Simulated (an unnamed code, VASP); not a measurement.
## One calculation of Hg, two programs

```xyz
1
Lattice="-2.0092 2.0092 1.6955 2.0092 -2.0092 1.6955 2.0092 2.0092 -1.6955" Properties=species:S:1:pos:R:3 pbc="T T T"
Hg    0.0000    0.0000    0.0000
```

Alike in both runs: task single point; functional PBE; k mesh 16 × 16 × 16; occupations gaussian, width 0.1 eV; no spin polarisation.

|  | VASP | unnamed code |
| --- | --- | --- |
| version | VASP 6.6.1 | unnamed code |
| potentials or method | VASP PAW PBE potentials, release 64 (Hg) | scalar-relativistic, plane waves, PAW |
| plane-wave cutoff (eV) | 520 | 420 |
| valence electrons in the cell | 12 | 20 |

|  | VASP | unnamed code | unnamed code less VASP |
| --- | --- | --- | --- |
| gap on the k mesh at the Fermi level (eV) | none | none | - |
| pressure (GPa) | 1.1 | 0.9 | -0.17 |
| traceless stress, the component that is largest in VASP (GPa) | 0.61 | 0.59 | -0.014 |

A gap of «none» marks a metal or a gap that the smearing closes. With one functional, cell and mesh, what is left measures potentials, basis and numerics. VASP's potentials hold 12 valence electrons a cell and the unnamed code's 20, so a difference there can come from the potentials and not from the codes.

Spin-orbit coupling is off throughout.

How long it took:

|  | VASP | unnamed code |
| --- | --- | --- |
| wall time | not given | 14 s |
| run on | 1 core | 1 thread |
| processor | Intel Xeon Platinum 8259CL (Skylake/Cascade Lake) | not recorded |
| launch command | `mpirun -np 1 vasp_std > vasp.out` | `dft run input.yaml --threads 1 --pin off --max-ram 1331MiB --backend cpu --events-out ev --progress --plain --runs-dir out` |

Each time is that of a single run on a shared host, so it is rough. A run may also have computed things that aren't shown. The unnamed code was a development build.
